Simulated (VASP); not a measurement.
# PtS2 (P-3m1) in VASP: single point with HSE06

Aim: the single point of PtS2 with HSE06.

Program: VASP 6.6.1. These are calculated values, not measurements. Logs are shortened: lines on timing, memory, paths and dates and some standing lists are left out, and cuts for length are marked.

**1. The cell of the first run**

Symmetry: P-3m1, No. 164, trigonal system. The conventional cell has a = 3.693 Å, b = 3.693 Å, c = 5.325 Å, α = 90.00°, β = 90.00°, γ = 120.00°. Within 3.2 Å of Pt (site symmetry -3m) lie 6 S at 2.43 Å. S (site symmetry 3m) has 3 Pt at 2.43 Å and 3 S at 3.15 Å within 3.2 Å.

**2. Single point, HSE06 (strain +4.0%)**

POSCAR

```
PtS2
1.0
    3.6929709228      0.0000000000      0.0000000000
   -1.8464854614      3.1982066345      0.0000000000
    0.0000000000      0.0000000000      5.3250581313
Pt S
1 2
Direct
    0.0000000000      0.0000000000      0.0000000000
    0.3333333333      0.6666666667      0.2182882925
    0.6666666667      0.3333333333      0.7817117075
```

INCAR.step1

```
PREC     = Accurate       # precision mode
ENCUT    = 520            # plane-wave cutoff, eV
EDIFF    = 1E-5           # SCF threshold, eV
ISMEAR   = 0              # smearing method
SIGMA    = 0.01           # smearing width, eV
LREAL    = False          # projectors in reciprocal space
LASPH    = True           # aspherical terms in the spheres
NELM     = 100            # most SCF steps
ALGO     = Normal         # electronic algorithm
ISIF     = 2              # what is computed and relaxed
LWAVE    = True           # write WAVECAR
NBANDS   = 18             # bands
GGA      = PE             # functional
KPAR     = 4
```

INCAR.step2

```
PREC     = Accurate       # precision mode
ENCUT    = 520            # plane-wave cutoff, eV
EDIFF    = 1E-7           # SCF threshold, eV
ISMEAR   = 0              # smearing method
SIGMA    = 0.01           # smearing width, eV
LREAL    = False          # projectors in reciprocal space
LASPH    = True           # aspherical terms in the spheres
NELM     = 100            # most SCF steps
ALGO     = Normal         # electronic algorithm
ISIF     = 2              # what is computed and relaxed
LWAVE    = False          # write WAVECAR
LCHARG   = True           # write CHGCAR
GGA      = PE             # functional
LHFCALC  = True           # exact exchange
HFSCREEN = 0.2079         # screening, 1/A
PRECFOCK = Normal       
LVHAR    = True         
NBANDS   = 18             # bands
ISTART   = 1            
KPAR     = 4
```

KPOINTS

```
Automatic mesh
0
Gamma
  6 6 4
```

Potentials or basis: VASP PAW PBE potentials, release 64 (Pt, S).

The run is started by

```sh
cat potpaw_PBE.64/Pt/POTCAR potpaw_PBE.64/S/POTCAR > POTCAR
cp INCAR.step1 INCAR
mpirun -np 4 vasp_std > vasp.out
cp INCAR.step2 INCAR
mpirun -np 4 vasp_std > vasp.out
```

OUTCAR:

```text
PREC = Accurate
   ENCUT = 520
   EDIFF = 1E-7
   ISMEAR = 0
   LREAL = False
   LASPH = True
   NELM = 100
   ISIF = 2
   GGA = PE
   LHFCALC = True
   HFSCREEN = 0.2079
   PRECFOCK = Normal
   ISTART = 1

 ion  position               nearest neighbor table
   1  0.000  0.000  0.000-   2 2.43   3 2.43   2 2.43   3 2.43   3 2.43   2 2.43
   2  0.333  0.667  0.218-   1 2.43   1 2.43   1 2.43
   3  0.667  0.333  0.782-   1 2.43   1 2.43   1 2.43

  LATTYP: Found a hexagonal cell.
 ALAT       =     3.6929709228
 C/A-ratio  =     1.4419442348

  Lattice vectors:

 A1 = (   3.6929709228,   0.0000000000,   0.0000000000)
 A2 = (  -1.8464854614,   3.1982066345,   0.0000000000)
 A3 = (   0.0000000000,   0.0000000000,   5.3250581313)

Analysis of symmetry for initial positions (statically):
=====================================================================
 Subroutine PRICEL returns:
 Original cell was already a primitive cell.

 Routine SETGRP: Setting up the symmetry group for a
 hexagonal supercell.

 Subroutine GETGRP returns: Found 12 space group operations
 (whereof 12 operations were pure point group operations)
 out of a pool of 24 trial point group operations.

The static configuration has the point symmetry D_3d.

Analysis of symmetry for dynamics (positions and initial velocities):
=====================================================================
 Subroutine PRICEL returns:
 Original cell was already a primitive cell.

 Routine SETGRP: Setting up the symmetry group for a
 hexagonal supercell.

 Subroutine GETGRP returns: Found 12 space group operations
 (whereof 12 operations were pure point group operations)
 out of a pool of 24 trial point group operations.

The dynamic configuration has the point symmetry D_3d.

 Subroutine INISYM returns: Found 12 space group operations
 (whereof 12 operations are pure point group operations),
 and found     1 'primitive' translations

----------------------------------------------------------------------------------------

                                     Primitive cell

  volume of cell :      62.8936

  direct lattice vectors                    reciprocal lattice vectors
     3.692970923  0.000000000  0.000000000     0.270784694  0.156337616  0.000000000
[... 91 lines left out ...]
   IBRION =     -1    ionic relax: 0-MD 1-quasi-New 2-CG
   NFREE  =      0    steps in history (QN), initial steepest desc. (CG)
   ISIF   =      2    stress and relaxation
   ISYM   =      3    0-nonsym 1-usesym 2-fastsym
   POTIM  = 0.5000    time-step for ionic-motion
   TEBEG  =    0.0;   TEEND  =   0.0 temperature during run
   PSTRESS=    0.0 pullay stress
   NELECT =      22.0000    total number of electrons
   NUPDOWN=      -1.0000    fix difference up-down
   EMIN   =  10.00;   EMAX   =-10.00  energy-range for DOS
   EFERMI =   0.00;   METHOD = LEGACY
   ISMEAR =     0;   SIGMA  =   0.01  broadening in eV -4-tet -1-fermi 0-gaus
   EFERMI_NEDOS =   21; number of points for ismear=-14 and -15
   IALGO  =     38    algorithm
   IMIX   =      1    mixing-type and parameters
     AMIX     =   0.40;   BMIX     =  1.00
     AMIX_MAG =   1.60;   BMIX_MAG =  1.00
  volume/ion in A,a.u.               =      20.96       141.48
  Fermi-wavevector in a.u.,A,eV,Ry     =   1.153489  2.179778 18.103054  1.330537
  Thomas-Fermi vector in A             =   2.290133
   LORBIT       =      0    0 simple, 1 ext, 2 COOP (PROOUT), +10 PAW based schemes
   GGA     = PE    functional components
   LHFCALC =     T    Hartree Fock is set to
   PRECFOCK=normal    Normal, Fast or Accurate (Low or Medium for compatibility)
   ENCUT4O =  -1.0   cutoff for four orbital integrals eV
   NKREDX  =     1    reduce k-point grid by
   NKREDY  =     1    reduce k-point grid by
   NKREDZ  =     1    reduce k-point grid by
   AEXX    =    0.2500 exact exchange contribution
   HFSCREEN=    0.2079 screening length (either q_TF or 0.3 A-1)
   HFSCREENC=   0.2079 screening length for correlation (either q_TF or 0.3 A-1)
   ENCUTFOCK=  -1.0 apply spherical cutoff to Coloumb kernel
   IVDW    =     0    specifies the selected vdW correction
   LEPSILON=     F    determine dielectric tensor
   LRPA    =     F    only Hartree local field effects (RPA)
 non-spin polarized calculation
 Gauss-broadening in eV      SIGMA  =   0.01
  energy-cutoff  :      520.00
  volume of cell :       62.89
 maximum number of plane-waves:      1708
  NGX = 24; NGY = 24; NGZ = 30

 number of electron      22.0000000 magnetization

 Free energy of the ion-electron system (eV)
  ---------------------------------------------------
  ext. energy  EPLUGINS =         0.00000000
  ---------------------------------------------------
  free energy    TOTEN  =       -18.50378667 eV

  energy without entropy =      -18.50378667  energy(sigma->0) =      -18.50378667

 E-fermi :   4.4298     XC(G=0):  -8.1516

 val. band max:        4.3453340900   @ k =   0.1667  -0.0000   0.0000
 cond. band min:       5.8847232641   @ k =   0.0000   0.3333   0.2500
 fundamental gap:      1.5393891740
 Fermi energy:         4.4298129043

 k-point     1 :       0.0000    0.0000    0.0000
  band No.  band energies     occupation
      1     -11.6350      2.00000
      2      -8.7921      2.00000
      3      -2.3961      2.00000
      4      -2.3961      2.00000
      5      -2.2812      2.00000
      6       0.2354      2.00000
[... 481 lines left out ...]
      5      -1.9070      2.00000
      6       0.0221      2.00000
[... 10 lines left out ...]
     17      13.5680      0.00000
     18      15.9401      0.00000

------------------------ aborting loop because EDIFF is reached ----------------------------------------

  FORCE on cell =-STRESS in cart. coord.  units (eV):
  Direction    XX          YY          ZZ          XY          YZ          ZX
  --------------------------------------------------------------------------------------
  -------------------------------------------------------------------------------------
  Total       -4.3741871     -4.3741871     -0.6968084      0.0000000     -0.0000000      0.0000000
  in kB     -111.4297545   -111.4297545    -17.7507691      0.0000000     -0.0000000      0.0000000
  external PRESSURE =     -80.2034261 kB  Pullay stress =       0.0000000 kB

 VOLUME and BASIS-vectors are now :
 -----------------------------------------------------------------------------
  energy-cutoff  :      520.00
  volume of cell :       62.89
      direct lattice vectors                 reciprocal lattice vectors
     3.692970923  0.000000000  0.000000000     0.270784694  0.156337616  0.000000000
    -1.846485461  3.198206634  0.000000000     0.000000000  0.312675232  0.000000000
     0.000000000  0.000000000  5.325058131     0.000000000  0.000000000  0.187791377

 POSITION                                       TOTAL-FORCE (eV/Angst)
 -----------------------------------------------------------------------------------
      0.00000      0.00000      0.00000        -0.000000      0.000000      0.000000
     -0.00000      2.13214      1.16240        -0.000000      0.000000     -0.388176
      1.84649      1.06607      4.16266         0.000000     -0.000000      0.388176
 -----------------------------------------------------------------------------------
    total drift:                               -0.000000     -0.000000      0.000001

  FREE ENERGIE OF THE ION-ELECTRON SYSTEM (eV)
  ---------------------------------------------------
  free  energy   TOTEN  =       -18.5037866707 eV

  energy  without entropy=      -18.5037866707  energy(sigma->0) =      -18.50378667
```

OUTCAR.step1:

```text
PREC = Accurate
   ENCUT = 520
   EDIFF = 1E-5
   ISMEAR = 0
   LREAL = False
[... 727 lines left out ...]
      0.00000      0.00000      0.00000         0.000000      0.000000      0.000000
     -0.00000      2.13214      1.16240        -0.000000     -0.000000     -0.042875
      1.84649      1.06607      4.16266         0.000000      0.000000      0.042875
 -----------------------------------------------------------------------------------
    total drift:                               -0.000000     -0.000000      0.000000

  FREE ENERGIE OF THE ION-ELECTRON SYSTEM (eV)
  ---------------------------------------------------
  free  energy   TOTEN  =       -15.3716769974 eV

  energy  without entropy=      -15.3716769974  energy(sigma->0) =      -15.37167700
```

OSZICAR.step1:

```text
N       E                     dE             d eps       ncg     rms          rms(c)
DAV:   1     0.114417030372E+03    0.11442E+03   -0.10074E+04   864   0.107E+03
DAV:   2    -0.106672276860E+02   -0.12508E+03   -0.12057E+03  1074   0.216E+02
DAV:   3    -0.166836153090E+02   -0.60164E+01   -0.59711E+01  1060   0.483E+01
DAV:   4    -0.167571071945E+02   -0.73492E-01   -0.73451E-01  1138   0.589E+00
DAV:   5    -0.167584013257E+02   -0.12941E-02   -0.12941E-02  1092   0.759E-01    0.159E+01
DAV:   6    -0.157204559915E+02    0.10379E+01   -0.69566E+00   884   0.248E+01    0.112E+01
DAV:   7    -0.153860926184E+02    0.33436E+00   -0.14051E+00   896   0.114E+01    0.534E+00
DAV:   8    -0.153755982441E+02    0.10494E-01   -0.89509E-02   952   0.182E+00    0.120E+00
DAV:   9    -0.153714341452E+02    0.41641E-02   -0.10904E-02  1052   0.103E+00    0.274E-01
DAV:  10    -0.153715955677E+02   -0.16142E-03   -0.17330E-03  1014   0.245E-01    0.946E-02
DAV:  11    -0.153716741203E+02   -0.78553E-04   -0.11424E-04  1034   0.891E-02    0.425E-02
DAV:  12    -0.153716769974E+02   -0.28772E-05   -0.15504E-05   878   0.338E-02
   1 F= -.15371677E+02 E0= -.15371677E+02  d E =-.580213E-12
```

Wall time 58 min (4 MPI ranks of Oxide Virtual Turin-like, shared host); peak memory 0.28 GiB.

What came out:

```
Free energy            : -18.5038 eV
Pressure               : -8.0 GPa
Largest force          : 0.388 eV/Å
Band gap on the k mesh : 1.54 eV (least direct gap 2.04 eV)
```

Forces in eV/Å, atoms in the order of the input:
```
Pt   0.000  0.000  0.000
S    0.000  0.000 -0.388
S    0.000  0.000  0.388
```

Stress tensor (GPa, compression positive):
```
-11.14   0.00   0.00
  0.00 -11.14   0.00
  0.00   0.00  -1.78
```

Caveat: the cell differs from its parent crystal (strain +4.0%); the stress differs along the axes, from -11 to -2 GPa; the PAW data sets were made with another functional, which shifts forces and pressure a little; spin-orbit coupling is left out, which moves the levels of the heavy elements; this functional lacks dispersion, which binds layers or chains, so the pressure and a relaxed spacing across them are unreliable.
